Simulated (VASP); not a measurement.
Input of a VASP 6.6.1 run:

Contents of INCAR:

```
SYSTEM = Cr
PREC = Accurate ; ENCUT = 520
EDIFF = 1E-6 ; ISMEAR = -1
SIGMA = 0.1 ; LREAL = .FALSE.
LASPH = .TRUE. ; NELM = 100
ALGO = Normal ; ISIF = 2
LWAVE = .FALSE. ; LCHARG = .TRUE.
LELF = .TRUE. ; LVHAR = .TRUE.
NBANDS = 12
```

The input KPOINTS:

```
regular mesh
0
G
  26 26 26
  0 0 0
```

POSCAR

```
Cr
1.0
   -1.3942485073      1.3942485073      1.3942485073
    1.3942485073     -1.3942485073      1.3942485073
    1.3942485073      1.3942485073     -1.3942485073
Cr
1
Direct
    0.0000000000      0.0000000000      0.0000000000
```

Potentials or basis: VASP PAW LDA potentials, release 64 (Cr_pv).

The run is started by

```console
$ cat potpaw_LDA.64/Cr_pv/POTCAR > POTCAR
$ mpirun -np 1 vasp_std > vasp.out
```

(1) Estimate the band gap on the k mesh.

(2) Estimate the pressure.

Results:

(1) zero (band 6 reaches 14.43 eV, above the bottom of band 7 at 10.73 eV).

(2) 0.2 GPa.

Caveat: the run has no spin polarisation.

Run time: the LDA single point behind this took 30 s (wall time) on one MPI rank of Intel Xeon Platinum 8488C (Sapphire Rapids). The host was shared with other jobs.
